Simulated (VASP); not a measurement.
Set up this calculation in VASP 6.6.1, as the native input.

```yaml
Task: single point
Functional: PBE
Potentials_or_basis: VASP PAW PBE potentials, release 64 (Ge_d, Sb, Te)
Cutoff: 500 eV
k_mesh: 4 × 4 × 4
Occupations: gaussian, width 0.2 eV
Spin: no spin polarisation
Dipole_correction: no
Further_INCAR_settings: ALGO = Normal; EDIFF = 1e-06; NBANDS = 30
```

The structure of Ge2Sb2Te lies in POSCAR:

```
Ge2Sb2Te
1.0
   -2.6329809065      3.2806433241      3.7089705945
    2.6329809065     -3.2806433241      3.7089705945
    2.6329809065      3.2806433241     -3.7089705945
Ge Sb Te
2 2 1
Direct
    0.7030321395      0.5000000000      0.2030321395
    0.2969678605      0.5000000000      0.7969678605
    0.2817363908      0.7817363908      0.5000000000
    0.7182636092      0.2182636092      0.5000000000
    0.0000000000      0.0000000000      0.0000000000
```

The input as run:

INCAR

```
SYSTEM = Ge2Sb2Te
ALGO     = Normal         ! electronic algorithm
EDIFF    = 1E-6           ! SCF threshold, eV
ENCUT    = 500            ! plane-wave cutoff, eV
GGA      = PE             ! functional
GGA_COMPAT= .FALSE.      
ISIF     = 2              ! what is computed and relaxed
ISMEAR   = 0              ! smearing method
LASPH    = .TRUE.         ! aspherical terms in the spheres
LCHARG   = .FALSE.        ! write CHGCAR
LREAL    = .FALSE.        ! projectors in reciprocal space
LWAVE    = .FALSE.        ! write WAVECAR
NBANDS   = 30             ! bands
NELM     = 120            ! most SCF steps
PREC     = Accurate       ! precision mode
SIGMA    = 0.2            ! smearing width, eV
```

KPOINTS

```
k-points
0
G
  4 4 4
  0 0 0
```

Potentials or basis: VASP PAW PBE potentials, release 64 (Ge_d, Sb, Te).

The run is started by

```bash
$ cat potpaw_PBE.64/Ge_d/POTCAR potpaw_PBE.64/Sb/POTCAR potpaw_PBE.64/Te/POTCAR > POTCAR
$ mpirun -np 1 vasp_std > vasp.out
```

Results of the run:

The pressure is -0.1 GPa, the largest force is 0.065 eV/Å and the band gap on the k mesh is zero (band 22 reaches 7.62 eV, above the bottom of band 23 at 5.47 eV).

Caveat: the k points lie up to 0.38 Å⁻¹ apart; spin-orbit coupling is left out, which moves the levels of the heavy elements.

It took 63 s on 1 thread of Intel Xeon 6975P-C, on a shared host, peak memory 0.29 GiB.
